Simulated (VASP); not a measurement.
Wanted: the native input for a VASP 6.6.1 run.

```
Task                   : single point
Functional             : PBE
Dispersion             : D3(BJ)
Potentials or basis    : VASP PAW PBE potentials, release 64 (Si, Ga_d)
Cutoff                 : 520 eV
k mesh                 : 1 × 1 × 1
Occupations            : gaussian, width 0.02 eV
Spin                   : collinear spin
Dipole correction      : no
Further INCAR settings : LREAL = Auto; ALGO = Normal; EDIFF = 1e-06; NBANDS = 172
```

The structure of GaSi62 (a cell with a defect) lies in POSCAR:

```
GaSi62
1.0
   10.8600000000      0.0000000000      0.0000000000
    0.0000000000     10.8600000000      0.0000000000
    0.0000000000      0.0000000000     10.8600000000
Si Ga
62 1
Direct
    0.5010663904      0.0019058011      0.0014548803
    0.6276430939      0.1258318600      0.1268250460
    0.7492211786      0.2523091160      0.0000630755
    0.8755739411      0.3753033149      0.1254974217
    0.7512601289      0.0000967772      0.2514127072
    0.8772556169      0.1238322284      0.3769070902
   -0.0009209024      0.0023429098      0.0014523020
    0.1263163904      0.1243668508      0.1278258748
    0.2485557090      0.2513302026      0.0025251381
    0.3772817680      0.3783614180      0.1230820442
    0.4972950276      0.5081054328     -0.0084286372
    0.6240534070      0.6263842541      0.1217489871
    0.7432399632      0.7527823204     -0.0071069061
    0.8736516575      0.8747712707      0.1236753223
    0.2518561694     -0.0015852670      0.2517293738
    0.3774099448      0.1206844383      0.3785622468
    0.4998904236      0.2498157459      0.2503315838
    0.6265145488      0.3745394107      0.3742816759
    0.7487160221      0.5007453039      0.2479884899
    0.8743739411      0.6239043278      0.3746782689
    0.5014780847     -0.0069477901      0.5064744015
    0.6265522099      0.1254329650      0.6255097606
    0.7512353591      0.2503383057      0.4995270718
    0.8760934622      0.3754513812      0.6251290055
    0.7507821363      0.0008869245      0.7501125230
    0.8747011971      0.1261173112      0.8759911602
   -0.0016416206      0.5008462247     -0.0003972376
    0.1246612339      0.6227981584      0.1274599448
    0.2480024862      0.7487042357      0.0029223757
    0.3756434622      0.8746138122      0.1249820442
   -0.0001475138      0.2496009208      0.2510779926
    0.1267678637      0.3719445672      0.3769322284
    0.2495397790      0.4983374770      0.2516381215
    0.3769029466      0.6242664825      0.3756174033
    0.5004127993      0.7496406077      0.2495848066
    0.6263487109      0.8735667587      0.3750272560
    0.0032707182     -0.0016205341      0.5014685083
    0.1332742173      0.1175261510      0.6274571823
    0.2525585635      0.2471479742      0.5020983425
    0.3756249540      0.3747575506      0.6258112339
    0.5009921731      0.4997094843      0.5000476980
    0.6166996317      0.6339559853      0.6243327808
    0.7503569061      0.7495130755      0.5007370166
    0.8760311234      0.8748630755      0.6255541436
    0.2590063536     -0.0094722836      0.7558151934
    0.3761495396      0.1263532228      0.8780550645
    0.5001372928      0.2496540516      0.7504492634
    0.6239297422      0.3771136280      0.8739176796
    0.7454883978      0.5044441068      0.7483653775
    0.8727676796      0.6260588398      0.8741631676
   -0.0003297422      0.7489433702      0.2511020258
    0.1307628913      0.8727983425      0.3793384899
    0.0004816759      0.4996336096      0.4984264273
    0.1258066298      0.6240221915      0.6264504604
    0.2582788214      0.7483376611      0.5079225599
    0.0019285451      0.2469303867      0.7502762431
    0.1239247698      0.3736626151      0.8761661142
    0.2484372007      0.4979105893      0.7510078269
    0.3692055249      0.6359116943      0.8643166667
    0.6152699816      0.8791351750      0.8647145488
    0.0000488029      0.7496663904      0.7507379374
    0.1239199816      0.8734225599      0.8784509208
    0.4490543278      0.7969863720      0.7114983425
```

These files were run (other wordings do the same):

INCAR

```
SYSTEM = GaSi62
PREC = Accurate ; ENCUT = 520
EDIFF = 1E-6 ; ISMEAR = 0
SIGMA = 0.02 ; LREAL = Auto
LASPH = .True. ; NELM = 150
ALGO = Normal ; ISIF = 2
LWAVE = .False. ; LCHARG = .True.
ISPIN = 2 ; MAGMOM = 0 0 0 0 0 0 0 0 0 0 0 0 0 0 0 0 0 0 0 0 0 0 0 0 0 0 0 0 0 0 0 0 0 0 0 0 0 0 0 0 0 0 0 0 0.14 0 0 0 0 0 0 0 0 0 0 0 0 0 0 0 0 0 0
LORBIT = 11 ; GGA = PE
IVDW = 12 ; LELF = .True.
LVHAR = .True. ; NBANDS = 172
```

KPOINTS

```
Automatic mesh
0
Gamma
  1 1 1
  0 0 0
```

Potentials or basis: VASP PAW PBE potentials, release 64 (Si, Ga_d).

Run with:

```console
$ cat potpaw_PBE.64/Si/POTCAR potpaw_PBE.64/Ga_d/POTCAR > POTCAR
$ mpirun -np 1 vasp_gam > vasp.out
```

It gave:

* Pressure: -0.7 GPa
* Largest force: 0.508 eV/Å
* Net moment: 1.00 μB per cell
* Site moments: Si +0.00, -0.00, +0.01, +0.10, +0.02, +0.03 (each value once); Ga +0.00 μB
* Valence electrons inside the program's atomic spheres: Si 1.70, 1.69, 1.68, 1.67, 1.64, 1.65, 1.63, 1.66 (each value once); Ga 11.48
* Dispersion energy per atom: -0.314 eV

Caveat: the k points lie up to 0.58 Å⁻¹ apart.

Run time: 19 min on 1 thread of Intel Xeon 8481C, with other jobs on the host, peak memory 1.4 GiB.
